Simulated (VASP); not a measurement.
Write the native input for VASP 6.6.1 that does the following.

- Task: single point
- Functional: PBE
- Dispersion: D3(BJ)
- Potentials or basis: VASP PAW PBE potentials, release 64 (Zr_sv, S)
- Cutoff: 400 eV
- k mesh: 9 × 9 × 1
- Occupations: gaussian, width 0.02 eV
- Spin: no spin polarisation
- Dipole correction: yes
- Further INCAR settings: ALGO = Normal; EDIFF = 1e-06; NBANDS = 19; NELMDL = -8

The structure of ZrS2 lies in POSCAR:

```
ZrS2
1.0
    3.5420000000      0.0000000000      0.0000000000
   -1.7710000000      3.0674619802      0.0000000000
    0.0000000000      0.0000000000     32.0000000000
Zr S
1 2
Direct
    0.0000000000      0.0000000000      0.5000000000
    0.3333333333      0.6666666667      0.5460468750
    0.3333333333      0.6666666667      0.4539531250
```

These files were run (other wordings do the same):

INCAR

```
SYSTEM = ZrS2
PREC = Accurate
ENCUT = 400
EDIFF = 1E-6
ISMEAR = 0
SIGMA = 0.02
LREAL = .False.
LASPH = .True.
NELM = 120
ALGO = Normal
ISIF = 2
LWAVE = .False.
LCHARG = .False.
LDIPOL = .True.
IDIPOL = 3
DIPOL = 0.5 0.5 0.500
GGA = PE
IVDW = 12
NBANDS = 19
GGA_COMPAT = .False.
NELMDL = -8
```

KPOINTS

```
Automatic mesh
0
Gamma
  9 9 1
  0 0 0
```

Potentials or basis: VASP PAW PBE potentials, release 64 (Zr_sv, S).

The run is started by

```console
$ cat potpaw_PBE.64/Zr_sv/POTCAR potpaw_PBE.64/S/POTCAR > POTCAR
$ mpirun -np 1 vasp_std > vasp.out
```

Results of the run:

The largest force is 1.697 eV/Å and the band gap on the k mesh is 0.82 eV (least direct gap 1.01 eV). The dispersion energy per atom is -0.259 eV.

Wall time 100 s on 1 thread of Intel Xeon 8481C, with other jobs on the host, peak memory 0.36 GiB.
